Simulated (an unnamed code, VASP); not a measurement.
## TiC in VASP and in the unnamed code

The input POSCAR:

```
TiC
1.0
    2.2504708992      2.2504708992      0.0000000000
   -2.2504708992      2.2504708992      0.0000000000
    0.0000000000      0.0000000000      4.5009417984
Ti C
2 2
Direct
    0.0000000000      0.0000000000      0.0000000000
    0.5000000000      0.5000000000      0.5000000000
    0.5000000000      0.5000000000      0.0000000000
    0.0000000000      0.0000000000      0.5000000000
```

The input INCAR.step1:

```
SYSTEM = TiC
  ALGO = Normal
  EDIFF = 1E-4
  ENCUT = 520
  GGA = PE
  ISMEAR = 0
  LASPH = .True.
  LCHARG = .False.
  LREAL = .False.
  LWAVE = .True.
  NBANDS = 24
  NELM = 80
  PREC = Accurate
  SIGMA = 0.1
```

File INCAR.step2:

```
SYSTEM = TiC
  ALGO = Normal
  EDIFF = 1E-6
  ENCUT = 520
  ISIF = 2
  ISMEAR = 0
  ISTART = 1
  LASPH = .True.
  LCHARG = .False.
  LMIXTAU = .True.
  LREAL = .False.
  LWAVE = .False.
  METAGGA = R2SCAN
  NBANDS = 24
  NELM = 80
  PREC = Accurate
  SIGMA = 0.1
```

KPOINTS

```
k-points
0
Gamma
  18 18 12
  0 0 0
```

Input for the unnamed code:

```yaml
crystal:
  lattice:
    - [2.2504708992, 2.2504708992, 0.0]
    - [-2.2504708992, 2.2504708992, 0.0]
    - [0.0, 0.0, 4.5009417984]
  atoms:
    - { symbol: Ti, position: [0.0, 0.0, 0.0] }
    - { symbol: Ti, position: [0.5, 0.5, 0.5] }
    - { symbol: C, position: [0.5, 0.5, 0.0] }
    - { symbol: C, position: [0.0, 0.0, 0.5] }
basis:
  ecutwfc: 500
kpoints:
  mp_grid: { grid: [18, 18, 12] }
hamiltonian:
  xc: r2scan
scf:
  occupations: { method: gaussian, width: 0.1 }
output:
  forces: true
  stress: true
  eigenvalues: true
```

Change from the starting cell: equal strain along all axes, cell held, atoms relaxed: +4.0 %.

Alike in both runs: task single point; functional r2SCAN; k mesh 18 × 18 × 12; occupations gaussian, width 0.1 eV; no spin polarisation.

|  | VASP | unnamed code |
| --- | --- | --- |
| version | VASP 6.6.1 | unnamed code |
| potentials or method | VASP PAW PBE potentials, release 64 (Ti_sv, C) | scalar-relativistic, plane waves, PAW |
| plane-wave cutoff (eV) | 520 | 500 |
| valence electrons in the cell | 32 | 32 |

```tsv
	VASP	unnamed code	unnamed code less VASP
gap on the k mesh at the Fermi level (eV)	none	none	-
pressure (GPa)	-23.7	-24.4	-0.67
```

VASP's potentials were made for PBE, not for r2SCAN. A gap of «none» marks a metal or a gap that the smearing closes.

How long it took:

- unnamed code: 48 s of wall time on 1 thread of an AMD EPYC 7R43 (Zen 3), started by `dft run input.yaml --threads 1 --pin off --max-ram 2560MiB --backend cpu --events-out ev --progress --plain --runs-dir out`.

Each run was timed once on a host shared with other jobs, which can slow it. A run may also have computed things that aren't shown. The unnamed code was a development build.
